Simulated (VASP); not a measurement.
# Cr (I4/mmm) in VASP: relaxation of cell and atoms with PBE

Aim: the relaxation of cell and atoms of Cr with PBE.

All numbers are computed with VASP 6.6.1; they aren't measurements. Logs are shortened: lines on timing, memory, paths and dates and some standing lists are left out, and cuts for length are marked.

## Step 1: The cell of the first run

Symmetry: I4/mmm, No. 139, tetragonal system. Conventional cell: a = 2.832 Å, b = 2.832 Å, c = 2.776 Å, α = 90.00°, β = 90.00°, γ = 90.00°. Cr (site symmetry 4/mmm) has 14 Cr at 2.44 to 2.83 Å within 3.2 Å.

## Step 2: Relaxation of cell and atoms, PBE, collinear spin, antiferromagnetic start

The input, INCAR:

```
PREC = Accurate ; ENCUT = 500
EDIFF = 1E-7 ; ISMEAR = -1
SIGMA = 0.1 ; LREAL = F
LASPH = T ; NELM = 200
ALGO = Normal ; ISIF = 3
LWAVE = F ; LCHARG = F
ISPIN = 2 ; MAGMOM = 1.5 -1.5
LORBIT = 11 ; LMAXMIX = 4
GGA = PE ; IBRION = 2
NSW = 80 ; EDIFFG = -0.01
GGA_COMPAT = F ; NELMIN = 4
```

The input, KPOINTS:

```
Automatic mesh
0
Gamma
  6 6 6
```

The input, POSCAR:

```
Cr
1.0
    2.8323977870      0.0000000000      0.0000000000
    0.0000000000      2.8323977870      0.0000000000
    0.0000000000      0.0000000000      2.7763125531
Cr
2
Direct
    0.0000000000      0.0000000000      0.0000000000
    0.5000000000      0.5000000000      0.5000000000
```

Potentials or basis: VASP PAW PBE potentials, release 64 (Cr_pv).

Started as:

```console
$ cat potpaw_PBE.64/Cr_pv/POTCAR > POTCAR
$ mpirun -np 1 vasp_std > vasp.out
```

OUTCAR:

```text
PREC = Accurate
   ENCUT = 500
   EDIFF = 1E-7
   ISMEAR = -1
   LREAL = F
   LASPH = T
   NELM = 200
   ISIF = 3
   ISPIN = 2
   LORBIT = 11
   GGA = PE
   IBRION = 2
   NSW = 80
   EDIFFG = -0.01
   NELMIN = 4

 ion  position               nearest neighbor table
   1  0.000  0.000  0.000-   2 2.44   2 2.44   2 2.44   2 2.44   2 2.44   2 2.44   2 2.44   2 2.44

   2  0.500  0.500  0.500-   1 2.44   1 2.44   1 2.44   1 2.44   1 2.44   1 2.44   1 2.44   1 2.44

  LATTYP: Found a simple tetragonal cell.
 ALAT       =     2.8323977870
 C/A-ratio  =     0.9801986733

  Lattice vectors:

 A1 = (   2.8323977870,   0.0000000000,   0.0000000000)
 A2 = (   0.0000000000,   2.8323977870,   0.0000000000)
 A3 = (   0.0000000000,   0.0000000000,   2.7763125531)

Analysis of symmetry for initial positions (statically):
=====================================================================
 Subroutine PRICEL returns following result:

  LATTYP: Found a body centered tetragonal cell.
 ALAT       =     2.8323977870
 C/A-ratio  =     0.9801986733
[... 12 lines left out ...]
 Subroutine GETGRP returns: Found 16 space group operations
 (whereof 16 operations were pure point group operations)
 out of a pool of 16 trial point group operations.

The static configuration has the point symmetry D_4h.

Analysis of symmetry for dynamics (positions and initial velocities):
=====================================================================
 Subroutine PRICEL returns following result:

  LATTYP: Found a body centered tetragonal cell.
 ALAT       =     2.8323977870
 C/A-ratio  =     0.9801986733
[... 12 lines left out ...]
 Subroutine GETGRP returns: Found 16 space group operations
 (whereof 16 operations were pure point group operations)
 out of a pool of 16 trial point group operations.

The dynamic configuration has the point symmetry D_4h.

Analysis of structural, dynamic, and magnetic symmetry:
=====================================================================
 Subroutine PRICEL returns following result:

  LATTYP: Found a body centered tetragonal cell.
 ALAT       =     2.8323977870
 C/A-ratio  =     0.9801986733
[... 12 lines left out ...]
 Subroutine GETGRP returns: Found 16 space group operations
 (whereof 16 operations were pure point group operations)
 out of a pool of 16 trial point group operations.

The overall configuration has the point symmetry D_4h.

 Subroutine INISYM returns: Found 16 space group operations
 (whereof 16 operations are pure point group operations),
 and found     2 'primitive' translations
[... 105 lines left out ...]
   NUPDOWN=      -1.0000    fix difference up-down
   EMIN   =  10.00;   EMAX   =-10.00  energy-range for DOS
   EFERMI =   0.00;   METHOD = LEGACY
   ISMEAR =    -1;   SIGMA  =   0.10  broadening in eV -4-tet -1-fermi 0-gaus
   EFERMI_NEDOS =   21; number of points for ismear=-14 and -15
   IALGO  =     38    algorithm
   IMIX   =      4    mixing-type and parameters
     AMIX     =   0.40;   BMIX     =  1.00
     AMIX_MAG =   1.60;   BMIX_MAG =  1.00
  volume/ion in A,a.u.               =      11.14        75.15
  Fermi-wavevector in a.u.,A,eV,Ry     =   1.678365  3.171649 38.326354  2.816908
  Thomas-Fermi vector in A             =   2.762467
   LORBIT       =     11    0 simple, 1 ext, 2 COOP (PROOUT), +10 PAW based schemes
   GGA     = PE    functional components
   LHFCALC =     F    Hartree Fock is set to
   AEXX    =    0.0000 exact exchange contribution
   IVDW    =     0    specifies the selected vdW correction
   LEPSILON=     F    determine dielectric tensor
   LRPA    =     F    only Hartree local field effects (RPA)
 conjugate gradient relaxation of ions
 spin polarized calculation
  energy-cutoff  :      500.00
  volume of cell :       22.27
 maximum number of plane-waves:       586
 NGX is ok and might be reduce to    24

--------------------------------------- Ionic step        1  -------------------------------------------

 number of electron      24.0000010 magnetization      -0.0000000

 number of electron      24.0000010 magnetization       0.0000000

 Free energy of the ion-electron system (eV)
  ---------------------------------------------------
  ext. energy  EPLUGINS =         0.00000000
  ---------------------------------------------------
  free energy    TOTEN  =       -19.04325153 eV

  energy without entropy =      -19.00773664  energy(sigma->0) =      -19.02549409

------------------------ aborting loop because EDIFF is reached ----------------------------------------

  FORCE on cell =-STRESS in cart. coord.  units (eV):
  Direction    XX          YY          ZZ          XY          YZ          ZX
  --------------------------------------------------------------------------------------
  -------------------------------------------------------------------------------------
  Total        0.9455288      0.9455288      2.1200693      0.0000000     -0.0000000      0.0000000
  in kB       68.0155920     68.0155920    152.5049001      0.0000000     -0.0000000      0.0000000
  external PRESSURE =      96.1786947 kB  Pullay stress =       0.0000000 kB
[... 177 lines left out ...]
 number of electron      23.9999998 magnetization       0.0000000

 number of electron      23.9999998 magnetization      -0.0000000

 Free energy of the ion-electron system (eV)
  ---------------------------------------------------
  ext. energy  EPLUGINS =         0.00000000
  ---------------------------------------------------
  free energy    TOTEN  =       -19.07292914 eV

  energy without entropy =      -19.03715291  energy(sigma->0) =      -19.05504103

 E-fermi :  10.9616     XC(G=0): -13.6929

 val. band max:       10.8883489771   @ k =   0.1667   0.1667   0.0000
 cond. band min:      11.1920219944   @ k =   0.5000   0.1667   0.0000
 fundamental gap:      0.3036730172
 Fermi energy:        10.9616347776

 spin component 1

 k-point     1 :       0.0000    0.0000    0.0000
  band No.  band energies     occupation
      1     -32.3504      1.00000
      2     -32.3504      1.00000
      3     -32.3497      1.00000
      4     -31.7163      1.00000
      5     -31.7163      1.00000
      6     -31.7159      1.00000
[... 435 lines left out ...]
      5     -31.7662      1.00000
      6     -31.7662      1.00000
[... 8 lines left out ...]
     15      13.4911      0.00000
     16      13.4912      0.00000

 [... further k-points ...]

 spin component 2

 k-point     1 :       0.0000    0.0000    0.0000
  band No.  band energies     occupation
      1     -32.3504      1.00000
      2     -32.3504      1.00000
      3     -32.3497      1.00000
      4     -31.7163      1.00000
      5     -31.7163      1.00000
      6     -31.7159      1.00000
[... 476 lines left out ...]
  FREE ENERGIE OF THE ION-ELECTRON SYSTEM (eV)
  ---------------------------------------------------
  free  energy   TOTEN  =       -19.0729291440 eV

  energy  without entropy=      -19.0371529130  energy(sigma->0) =      -19.05504103

 reached required accuracy - stopping structural energy minimisation

 total charge

# of ion       s       p       d       tot
------------------------------------------
    1        0.442   6.410   4.212  11.064
    2        0.442   6.410   4.212  11.064
--------------------------------------------------
tot          0.884  12.819   8.425  22.128

 magnetization (x)

# of ion       s       p       d       tot
------------------------------------------
    1        0.000   0.000   0.000   0.000
    2       -0.000  -0.000  -0.000  -0.000
--------------------------------------------------
tot          0.000   0.000   0.000   0.000
```

OSZICAR:

```text
N       E                     dE             d eps       ncg     rms          rms(c)
DAV:   1     0.226056565830E+03    0.22606E+03   -0.14113E+04  2560   0.181E+03
DAV:   2    -0.139750379963E+02   -0.24003E+03   -0.23821E+03  2696   0.498E+02
[... 75 lines left out ...]
DAV:   1    -0.190739399884E+02   -0.11441E-02   -0.38372E-02  2560   0.221E+00    0.251E-01
DAV:   2    -0.190731050416E+02    0.83495E-03   -0.27621E-03  2720   0.665E-01    0.106E-01
DAV:   3    -0.190729413919E+02    0.16365E-03   -0.30001E-04  3728   0.136E-01    0.310E-02
DAV:   4    -0.190729293180E+02    0.12074E-04   -0.41037E-05  4192   0.482E-02    0.149E-02
DAV:   5    -0.190729290626E+02    0.25545E-06   -0.34906E-06  3024   0.273E-02    0.322E-03
DAV:   6    -0.190729291440E+02   -0.81428E-07   -0.48935E-07  2928   0.806E-03
   6 F= -.19072929E+02 E0= -.19055041E+02  d E =-.170085E-02  mag=     0.0000
```

Run time: 3 min. Hardware: 1 thread of Intel Xeon 8481C, shared host; peak memory 0.15 GiB.

Results:

* Free energy: -19.0729 eV
* Relaxed volume: 11.52 Å³/atom
* Relaxed cell: a = 2.845 Å, b = 2.845 Å, c = 2.844 Å, α = 90.00°, β = 90.00°, γ = 90.00°
* Space group after relaxing (to 0.1 Å): Im-3m (No. 229)
* Energy gained by relaxing: 14.8 meV/atom
* Ionic steps: 6
* Pressure after relaxing: 0.1 GPa
* Band gap on the k mesh: zero (filled and empty bands overlap)
* Net moment: 0.00 μB per cell
* Valence electrons inside the program's atomic spheres: Cr 11.06

The path:
```csv
step,energy change (eV),largest force (eV/Å),pressure (GPa),volume (Å³)
1,0.0000,0.0000,9.62,22.27
2,0.0396,0.0000,-14.21,24.49
3,-0.0280,0.0000,-0.87,23.11
4,-0.0280,0.0000,-0.68,23.10
5,-0.0295,0.0000,0.27,23.01
6,-0.0297,0.0000,0.08,23.03
```

Final structure:
```cif
data_structure
_symmetry_space_group_name_H-M 'P 1'
_symmetry_Int_Tables_number 1
_cell_length_a 2.8455
_cell_length_b 2.8455
_cell_length_c 2.8444
_cell_angle_alpha 90.000
_cell_angle_beta 90.000
_cell_angle_gamma 90.000
_cell_volume 23.03
loop_
_atom_site_label
_atom_site_type_symbol
_atom_site_fract_x
_atom_site_fract_y
_atom_site_fract_z
_atom_site_occupancy
Cr1 Cr 0.00000 0.00000 0.00000 1
Cr2 Cr 0.50000 0.50000 0.50000 1
```

Caveat: the k points lie up to 0.37 Å⁻¹ apart in the final cell, too coarse for converged energies and pressures of a metal; the moments typed at the start vanished in this run.

The gap in the log of VASP goes by the Fermi energy; the results here count the filled bands.